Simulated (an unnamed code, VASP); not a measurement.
## AlN in VASP and in the unnamed code

```
Al N
1.0
     0.00000    2.17107    2.17107
     2.17107    0.00000    2.17107
     2.17107    2.17107    0.00000
Al N
1 1
Cartesian
  0.0000 0.0000 0.0000
  1.0855 1.0855 1.0855
```

Alike in both runs: functional LDA; k mesh 10 × 10 × 10; occupations gaussian, width 0.02 eV; no spin polarisation.

The unnamed code relaxed the structure, and its values are those at the end. VASP's run is a single point on that final structure, the one shown.

```csv
,VASP,unnamed code
version,VASP 6.6.1,unnamed code
potentials or method,"VASP PAW LDA potentials, release 64 (Al, N), cutoff 520 eV","scalar-relativistic, plane waves, PAW"
valence electrons in the cell,8,8
```

|  | VASP | unnamed code | unnamed code less VASP |
| --- | --- | --- | --- |
| gap on the k mesh at the Fermi level (eV) | 3.23 | 3.25 | +0.019 |
| least direct gap on the mesh (eV) | 4.39 | 4.39 | -0.007 |
| pressure (GPa) | 0.7 | 0.0 | -0.65 |

LDA's correlation is that of Perdew and Zunger in VASP and of Perdew and Wang (1992) in the unnamed code.

Cost of the runs:

|  | VASP | unnamed code |
| --- | --- | --- |
| wall time | not given | 5.5 s |
| run on | 1 core | 2 threads |
| processor | Intel Xeon 8259CL | Intel Xeon Platinum 8488C (Sapphire Rapids) |
| launch command | `mpirun -np 1 vasp_std > vasp.out` | `dft run input.yaml --threads 2 --pin off --max-ram 6144MiB --backend cpu --events-out ev --progress --plain --runs-dir out` |

Each run was timed once on a host shared with other jobs, which can slow it. The unnamed code's time covers its whole relaxation, of 5 steps. The unnamed code was a development build. These times show the scale of the cost.
